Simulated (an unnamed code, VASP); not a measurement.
## Ti in VASP and in the unnamed code

```
Ti
1.0
     2.88616    0.00000    0.00000
    -1.44308    2.49949    0.00000
     0.00000    0.00000    4.56655
Ti
2
Direct
  0.33333 0.66667 0.25000
  0.66667 0.33333 0.75000
```

Alike in both runs: task single point; functional RPBE; k mesh 20 × 20 × 11; occupations fermi-dirac, width 0.05 eV; collinear spin.

```csv
,VASP,unnamed code
version,VASP 6.6.1,unnamed code
potentials or method,"VASP PAW PBE potentials, release 64 (Ti_sv)","plane waves (420 eV) with PAW, scalar-relativistic"
plane-wave cutoff (eV),520,420
valence electrons in the cell,24,24
```

|  | VASP | unnamed code | unnamed code less VASP |
| --- | --- | --- | --- |
| pressure (GPa) | 9.8 | 10.1 | +0.37 |
| traceless stress, the component that is largest in VASP (GPa) | 0.16 | 0.16 | 0.000 |
| net moment per atom (μB) | 0.00 | 0.00 | 0.000 |

VASP's potentials were made for PBE, not for RPBE. The unnamed code's warnings: seeded moment not kept.
